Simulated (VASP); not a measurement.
MnO2:

```
Mn O
1.0
     2.85658    0.00000    0.00000
    -1.42829    2.47387    0.00000
     0.00000    0.00000    4.60137
Mn O
1 2
Direct
  0.00000 0.00000 0.50000
  0.33333 0.66667 0.70629
  0.66667 0.33333 0.29371
```

- Program: VASP 6.6.1
- Task: relaxation of cell and atoms
- Functional: revPBE
- Dispersion: D3(BJ)
- Potentials or basis: VASP PAW PBE potentials, release 64 (Mn_pv, O)
- Cutoff: 600 eV
- k mesh: 11 × 11 × 6
- Occupations: fermi-dirac, width 0.05 eV
- Spin: collinear spin, ferromagnetic start
- Starting moments: [4.0, 0.0, 0.0] μB

At the start: pressure 5.1 GPa; volume 10.84 Å³/atom.

Problem. Where does the relaxation end?

Solution. Over 13 steps the energy falls by 5.9 meV/atom and the volume is 10.79 Å³/atom (-0.5 %); space group P-3m1 (No. 164, to 0.1 Å) before and after; moment 3.00 μB per cell.

Step by step:
| step | energy change (eV) | largest force (eV/Å) | pressure (GPa) | volume (Å³) |
| --- | --- | --- | --- | --- |
| 1 | 0.0000 | 0.4986 | 5.14 | 32.52 |
| 2 | 0.0169 | 0.5886 | -7.13 | 34.18 |
| 3 | -0.0154 | 0.0298 | -0.25 | 33.18 |
| 4 | -0.0154 | 0.0387 | -0.15 | 33.16 |
| 5 | -0.0156 | 0.0352 | -0.12 | 33.11 |
| 6 | -0.0163 | 0.0253 | -0.04 | 32.96 |
| 7 | -0.0171 | 0.0063 | 0.06 | 32.65 |
| 8 | -0.0170 | 0.0315 | 0.41 | 32.03 |
| 9 | -0.0174 | 0.0084 | 0.24 | 32.36 |
| 10 | -0.0173 | 0.0481 | -0.66 | 32.41 |
| 11 | -0.0175 | 0.0252 | -0.15 | 32.38 |
| 12 | -0.0175 | 0.0360 | 0.19 | 32.32 |
| 13 | -0.0176 | 0.0002 | 0.00 | 32.36 |

Final structure:
```
Mn O
1.0
     2.87785    0.00000    0.00000
    -1.43892    2.49229    0.00000
     0.00000    0.00000    4.51155
Mn O
1 2
Cartesian
  0.0000 0.0000 2.2558
  0.0000 1.6615 3.2194
  1.4389 0.8308 1.2922
```

Caveat: the PAW data sets were made with another functional, which shifts forces and pressure a little; a cell with one magnetic atom can't hold antiferromagnetic order, which such compounds often take.

The revPBE+D3(BJ) cell relaxation behind this (3 atoms in its input) took 21 min of wall time on one MPI rank of Intel Xeon Platinum 8175M (Skylake/Cascade Lake). The command was `mpirun -np 1 vasp_std > vasp.out`. The host was shared with other jobs, which can slow a run.
